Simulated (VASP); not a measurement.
Set up this calculation in VASP 6.6.1, as the native input.

* Task: single point
* Functional: PBE
* Potentials or basis: VASP PAW PBE potentials, release 64 (O_h, C_h, S)
* Cutoff: 1000 eV
* k mesh: 1 × 1 × 1
* Occupations: fermi-dirac, width 0.02 eV
* Spin: no spin polarisation
* Dipole correction: no
* Further INCAR settings: LREAL = Auto; ALGO = Normal; EDIFF = 1e-06; NBANDS = 63

The structure of CSO lies in POSCAR:

```
CSO
1.0
    7.9264080000      0.0000000000      0.0000000000
    0.0000000000      7.9264080000      0.0000000000
    0.0000000000      0.0000000000      7.9264080000
O C S
6 6 6
Direct
    0.1151719669      0.4599687526      0.5131580408
    0.6081317035      0.6927602011      0.1838537708
    0.5504510997      0.3224032878      0.6657113790
    0.8518865039      0.8492119003      0.0428188910
    0.2992906749      0.9483488612      0.5430833235
    0.8358767300      0.9637530644      0.6913850511
    0.0462883061      0.4016068817      0.6307649064
    0.4648763980      0.6768513556      0.1988921085
    0.4488918562      0.2772251946      0.7673084706
    0.8204346786      0.9868404453      0.1018367967
    0.2404872421      0.8903276238      0.6617120895
    0.7122898544      0.8992597908      0.7345950398
   -0.0622476158      0.3800208114      0.7949754794
    0.2736674670      0.6392933596      0.2252596636
    0.3484932898      0.1919028140      0.9160769923
    0.7856395987      1.1649034468      0.1782143942
    0.1559092088      0.7508823669      0.7943951409
    0.5552199685      0.7861947051      0.7957450588
```

The input as run:

INCAR

```
SYSTEM = CSO
PREC     = Accurate       ! precision mode
ENCUT    = 1000           ! plane-wave cutoff, eV
EDIFF    = 1E-6           ! SCF threshold, eV
ISMEAR   = -1             ! smearing method
SIGMA    = 0.02           ! smearing width, eV
LREAL    = Auto         
LASPH    = .TRUE.         ! aspherical terms in the spheres
NELM     = 120            ! most SCF steps
ALGO     = Normal         ! electronic algorithm
ISIF     = 2              ! what is computed and relaxed
LWAVE    = .FALSE.        ! write WAVECAR
LCHARG   = .TRUE.         ! write CHGCAR
GGA      = PE             ! functional
LELF     = .TRUE.         ! ELF
LVHAR    = .TRUE.       
NBANDS   = 63             ! bands
GGA_COMPAT= .FALSE.
```

KPOINTS

```
regular mesh
0
G
  1 1 1
  0 0 0
```

Potentials or basis: VASP PAW PBE potentials, release 64 (O_h, C_h, S).

Command:

```console
$ cat potpaw_PBE.64/O_h/POTCAR potpaw_PBE.64/C_h/POTCAR potpaw_PBE.64/S/POTCAR > POTCAR
$ mpirun -np 1 vasp_gam > vasp.out
```

It gave:

```
Pressure      : 0.1 GPa
Largest force : 5.533 eV/Å
```

Caveat: the k points lie up to 0.79 Å⁻¹ apart.

It took 3 min on 1 thread of Intel(R) Xeon(R) Platinum 8375C CPU @ 2.90GHz (Ice Lake), on a shared host, peak memory 1 GiB.
